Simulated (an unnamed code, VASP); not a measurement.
# Two plane-wave programs on Sb3Pb

The input INCAR:

```
SYSTEM = Sb3Pb
ALGO = Normal ; EDIFF = 1E-6
ENCUT = 500 ; GGA = PE
GGA_COMPAT = .False. ; ISIF = 2
ISMEAR = 0 ; LASPH = .True.
LCHARG = .True. ; LELF = .True.
LREAL = .False. ; LVHAR = .True.
LWAVE = .False. ; NBANDS = 39
NELM = 120 ; PREC = Accurate
SIGMA = 0.1
```

File KPOINTS:

```
k-points
0
Gamma
  3 3 4
  0 0 0
```

Contents of POSCAR:

```
Sb3Pb
1.0
    6.7711335426      0.0000000000      0.0000000000
   -3.3855667713      5.8639736603      0.0000000000
    0.0000000000      0.0000000000      5.8422900000
Sb Pb
6 2
Direct
    0.3226960000      0.1613480000      0.7500000000
    0.8386520000      0.1613480000      0.7500000000
    0.8386520000      0.6773040000      0.7500000000
    0.6773040000      0.8386520000      0.2500000000
    0.1613480000      0.8386520000      0.2500000000
    0.1613480000      0.3226960000      0.2500000000
    0.6666666700      0.3333333300      0.2500000000
    0.3333333300      0.6666666700      0.7500000000
```

Input for the unnamed code:

```yaml
crystal:
  lattice:
    - [6.7711335426, 0.0, 0.0]
    - [-3.3855667713, 5.8639736603, 0.0]
    - [0.0, 0.0, 5.84229]
  atoms:
    - { symbol: Sb, position: [0.322696, 0.161348, 0.75] }
    - { symbol: Sb, position: [0.838652, 0.161348, 0.75] }
    - { symbol: Sb, position: [0.838652, 0.677304, 0.75] }
    - { symbol: Sb, position: [0.677304, 0.838652, 0.25] }
    - { symbol: Sb, position: [0.161348, 0.838652, 0.25] }
    - { symbol: Sb, position: [0.161348, 0.322696, 0.25] }
    - { symbol: Pb, position: [0.66666667, 0.33333333, 0.25] }
    - { symbol: Pb, position: [0.33333333, 0.66666667, 0.75] }
basis:
  ecutwfc: 420
kpoints:
  mp_grid: { grid: [3, 3, 4] }
hamiltonian:
  xc: pbe
scf:
  occupations: { method: gaussian, width: 0.1 }
  lower_state_search: "off"
output:
  forces: true
  stress: true
  eigenvalues: true
```

Alike in both runs: task single point; functional PBE; k mesh 3 × 3 × 4; occupations gaussian, width 0.1 eV; no spin polarisation.

|  | VASP | unnamed code |
| --- | --- | --- |
| version | VASP 6.6.1 | unnamed code |
| potentials or method | VASP PAW PBE potentials, release 64 (Sb, Pb_d) | scalar-relativistic, plane waves, PAW |
| plane-wave cutoff (eV) | 500 | 420 |
| valence electrons in the cell | 58 | 118 |

VASP gave:

```
gap on the k mesh at the Fermi level (eV)                     : none
pressure (GPa)                                                : -0.2
traceless stress, the component that is largest in VASP (GPa) : -2.27
rms of the force components (eV/Å)                            : 0.160
```

Task: Estimate the unnamed code's values.

Result: gap on the k mesh at the Fermi level (eV): none; pressure (GPa): -0.1; traceless stress, the component that is largest in VASP (GPa): -2.27; rms of the force components (eV/Å): 0.159.

Atom by atom the forces differ by 0.001 eV/Å (rms over components). A gap of «none» marks a metal or a gap that the smearing closes. The functional is the same, so the differences come from potentials, cutoffs and numerics. VASP's potentials hold 58 valence electrons a cell and the unnamed code's 118, so a difference there can come from the potentials and not from the codes.

Spin-orbit coupling is off throughout.

Cost of the runs:

|  | unnamed code | VASP |
| --- | --- | --- |
| wall time | 11 s | not given |
| run on | 1 thread | 1 core |
| processor | Arm Neoverse V1 | Intel Xeon 6975P-C (Granite Rapids) |
| launch command | `dft run input.yaml --threads 1 --pin off --max-ram 2560MiB --backend cpu --events-out ev --progress --plain --runs-dir out` | `mpirun -np 1 vasp_std > vasp.out` |

Each run was timed once on a host shared with other jobs, which can slow it. A time includes anything else that the run computed. The unnamed code was a development build. These times show the scale of the cost.
